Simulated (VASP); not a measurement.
Crystal: SiGe3.

```
Si Ge
1.0
     4.08865    0.00657    0.00410
     0.00657    3.99170   -0.06087
     0.01160   -0.17232   11.33229
Si Ge
2 6
Direct
  0.49348 0.48196 0.24580
  0.50789 0.43478 0.75185
  0.03450 0.05479 0.49776
  0.92095 0.00015 0.00791
  0.47483 0.96251 0.37836
  0.53917 0.96517 0.87616
  0.98517 0.52611 0.12092
  0.04400 0.57452 0.62125
```

| Property | Result |
| --- | --- |
| Program | VASP 6.6.1 |
| Task | relaxation of cell and atoms |
| Functional | PBE |
| Potentials or basis | VASP PAW PBE potentials, release 64 (Si, Ge_d) |
| Cutoff | 600 eV |
| k mesh | 6 × 6 × 2 |
| Occupations | gaussian, width 0.2 eV |
| Spin | no spin polarisation |

At the start: pressure 2.0 GPa; volume 23.11 Å³/atom.

How do energy, volume and symmetry change on relaxing?

Over 26 steps the energy falls by 238.8 meV/atom and the volume is 22.84 Å³/atom (-1.2 %); space group P1 (No. 1, to 0.1 Å) before, P-4m2 (No. 115, to 0.1 Å).

The path:
| step | energy change (eV) | largest force (eV/Å) | pressure (GPa) | volume (Å³) |
| --- | --- | --- | --- | --- |
| 1 | 0.0000 | 4.4434 | 1.97 | 184.91 |
| 2 | -1.3094 | 1.9347 | -2.66 | 192.58 |
| 3 | -1.3094 | 1.9319 | -2.54 | 192.54 |
| 4 | -1.6737 | 0.5993 | -0.55 | 183.72 |
| 5 | -1.6738 | 0.6173 | -0.56 | 183.81 |
| 6 | -1.7617 | 0.3601 | 0.50 | 180.82 |
| 7 | -1.7698 | 0.3736 | 0.92 | 179.68 |
| 8 | -1.8089 | 0.3285 | -0.02 | 182.19 |
| 9 | -1.8158 | 0.3348 | -0.46 | 183.62 |
| 10 | -1.8484 | 0.2601 | -0.25 | 183.17 |
| 11 | -1.8751 | 0.3433 | 0.11 | 182.40 |
| 12 | -1.8996 | 0.1791 | 0.07 | 182.56 |
| 13 | -1.9010 | 0.2270 | 0.08 | 182.61 |
| 14 | -1.9068 | 0.1826 | -0.14 | 183.14 |
| 15 | -1.9069 | 0.1755 | -0.12 | 183.06 |
| 16 | -1.9098 | 0.0623 | 0.05 | 182.60 |
| 17 | -1.9098 | 0.0638 | 0.12 | 182.56 |
| 18 | -1.9104 | 0.0425 | -0.04 | 183.05 |
| 19 | -1.9104 | 0.0395 | 0.02 | 182.97 |
| 20 | -1.9104 | 0.0402 | -0.12 | 183.01 |
| 21 | -1.9104 | 0.0403 | 0.03 | 182.98 |
| 22 | -1.9104 | 0.0398 | -0.11 | 183.00 |
| 23 | -1.9105 | 0.0327 | 0.06 | 182.42 |
| 24 | -1.9107 | 0.0251 | 0.10 | 182.71 |
| 25 | -1.9107 | 0.0267 | -0.10 | 182.74 |
| 26 | -1.9107 | 0.0216 | 0.13 | 182.71 |

Final structure:
```
CELL_PARAMETERS angstrom
4.01668 -0.00016 0.00094
-0.00035 4.01816 -0.00105
-0.00064 -0.00131 11.32083
ATOMIC_POSITIONS crystal
Si 0.49883 0.49949 0.24998
Si 0.50128 0.50002 0.75015
Ge 0.00121 0.00248 0.50016
Ge 0.99852 0.99767 0.99981
Ge 0.50105 0.00000 0.37183
Ge 0.49894 0.99975 0.87158
Ge 0.99856 0.49791 0.12803
Ge 0.00162 0.50267 0.62846
```

Cost: the PBE cell relaxation behind this (8 atoms in its input) took 47 min (wall time) on 4 MPI ranks of virtual AMD Turin. Command: `mpirun -np 4 vasp_std > vasp.out`. The host was shared with other jobs.
